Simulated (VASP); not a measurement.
**CoBiO3: single point with LDA+U**

CoBiO3:

```
CELL_PARAMETERS angstrom
3.72444 0.00000 0.00000
0.00000 3.72444 0.00000
0.00000 0.00000 4.02083
ATOMIC_POSITIONS crystal
Co 0.50000 0.50000 0.62281
Bi 0.00000 0.00000 0.05096
O 0.50000 0.00000 0.69608
O 0.00000 0.50000 0.69608
O 0.50000 0.50000 0.16257
```

```json
{
 "Program": "VASP 6.6.1",
 "Task": "single point",
 "Functional": "LDA",
 "Potentials or basis": "VASP PAW LDA potentials, release 64 (Co, Bi_d, O)",
 "Cutoff": "600 eV",
 "k mesh": "7 × 7 × 6",
 "Occupations": "gaussian, width 0.15 eV",
 "Spin": "collinear spin, ferromagnetic start",
 "Starting moments": "[1.8, 0.0, 0.0, 0.0, 0.0] μB",
 "Hubbard terms": "Co d U = 1.5 eV"
}
```

The pressure is -7.8 GPa, the largest force is 0.280 eV/Å and the band gap on the k mesh is zero (filled and empty bands overlap). The net moment is 0.00 μB per cell and the valence electrons inside the program's atomic spheres are Co 8.40; Bi 12.51; O 4.97, 4.92 (each value once).

Forces on the atoms (eV/Å):
```
Co   0.000  0.000 -0.280
Bi   0.000  0.000 -0.063
O    0.000  0.000  0.101
O    0.000  0.000  0.101
O    0.000  0.000  0.142
```

Stress tensor (GPa, compression positive):
```
-8.52  0.00  0.00
 0.00 -8.52  0.00
 0.00  0.00 -6.40
```

Levels at points of the mesh, in eV from the Fermi level:
Spin up:
```tsv
k point	band 18	band 19	band 20	band 21	band 22	band 23	band 24	band 25
(0.00, 0.00, 0.00)	-2.50	-1.96	-0.83	-0.83	0.14	0.19	4.12	6.33
(0.00, 0.00, 0.50)	-1.96	-1.95	-0.36	-0.36	0.16	0.95	1.70	5.39
```
Spin down:
```tsv
k point	band 18	band 19	band 20	band 21	band 22	band 23	band 24	band 25
(0.00, 0.00, 0.00)	-2.50	-1.96	-0.83	-0.83	0.14	0.20	4.12	6.33
(0.00, 0.00, 0.50)	-1.96	-1.95	-0.36	-0.36	0.17	0.95	1.70	5.39
```

Eigenvalues of the final occupation matrices:
```tsv
site	spin	trace	eigenvalues
site 1 d	1	3.70	0.43 0.44 0.93 0.93 0.96
site 1 d	2	3.69	0.43 0.44 0.93 0.93 0.96
```

It took 3.3 min on 1 thread of AMD EPYC 7R43 64-Core Processor (Zen 3), on a shared host, peak memory 0.22 GiB.

Caveat: the cell stands under tension; the moments typed at the start vanished in this run; spin-orbit coupling is left out, which moves the levels of the heavy elements. The state reached can hang on the start; a lower one may exist.
